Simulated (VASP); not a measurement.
Crystal: MgZnTe2.

```
Mg Zn Te
1.0
     2.21888    1.28107    7.30485
    -2.21888    1.28107    7.30485
     0.00000   -2.56214    7.30485
Mg Zn Te
1 1 2
Direct
  0.99952 0.99952 0.99952
  0.49993 0.49993 0.49993
  0.37896 0.37896 0.37896
  0.87159 0.87159 0.87159
```

Base run:

```yaml
Program: VASP 6.6.1
Functional: PBE
Potentials_or_basis: VASP PAW PBE potentials, release 64 (Mg, Zn, Te)
Cutoff: 600 eV
k_mesh: 4 × 4 × 4
Occupations: methfessel-paxton, width 0.2 eV
Spin: no spin polarisation
```

Its results: band gap on the k mesh 1.34 eV; pressure 1.2 GPa; largest force 0.059 eV/Å.

**Question.** The run is repeated on the same cell with these changes: functional from PBE to r2SCAN; cutoff from 600 eV to 660 eV; occupations from methfessel-paxton, width 0.2 eV to gaussian, width 0.01 eV. What comes out?

**Answer.** Band gap on the k mesh 1.86 eV; pressure 0.1 GPa; largest force 0.032 eV/Å.

Caveats: spin-orbit coupling is left out, which moves the levels of the heavy elements; the PAW data sets were made with another functional, which shifts forces and pressure a little (at least some runs).

A k mesh can miss the band edges.

Wall times with 4 atoms in the input: PBE single point, 3.9 min; r2SCAN single point, 20 min. They ran on one MPI rank of Intel Xeon 8259CL. Launch command: `mpirun -np 1 vasp_std > vasp.out`. This isn't a like-for-like benchmark. The hosts were shared with other jobs.
